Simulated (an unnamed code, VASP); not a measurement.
**Two plane-wave programs on Al2BN**

```
Al B N
1.0
     3.04574    0.00000    0.00000
    -0.69260    3.32259    0.00000
    -0.71304   -1.15730    8.84205
Al B N
4 2 2
Direct
  0.85658 0.18625 0.82745
  0.77202 0.43895 0.35647
  0.31469 0.58586 0.60886
  0.45034 0.66943 0.04254
  0.04162 0.12680 0.08859
  0.86147 0.00553 0.52940
  0.46386 0.58658 0.81930
  0.23943 0.40060 0.22739
```

Change from the starting cell: the structure that the rattled cell fell into.

Alike in both runs: task single point; functional PBE; k mesh 6 × 6 × 2; occupations gaussian, width 0.1 eV; collinear spin.

|  | VASP | unnamed code |
| --- | --- | --- |
| version | VASP 6.6.1 | unnamed code |
| potentials or method | VASP PAW PBE potentials, release 64 (Al, B, N), cutoff 520 eV | scalar-relativistic, plane waves, PAW |
| valence electrons in the cell | 28 | 28 |

```tsv
	VASP	unnamed code	unnamed code less VASP
gap on the k mesh at the Fermi level (eV)	none	none	-
pressure (GPa)	0.0	0.1	+0.12
traceless stress, the component that is largest in VASP (GPa)	-0.24	-0.24	+0.003
rms of the force components (eV/Å)	0.019	0.010	-0.0082
net moment per atom (μB)	0.00	0.00	0.000
```

Atom by atom the forces differ by 0.010 eV/Å (rms over components). A gap of «none» marks a metal or a gap that the smearing closes. The unnamed code's warnings: seeded moment not kept.

Run times:

- unnamed code: 32 s of wall time on 1 thread of an Arm Neoverse V1, started by `dft run input.yaml --threads 1 --pin off --max-ram 2560MiB --backend cpu --events-out ev --progress --plain --runs-dir out`.

Each run was timed once on a shared host, so it is rough. A time includes anything else that the run computed. The unnamed code was a development build.
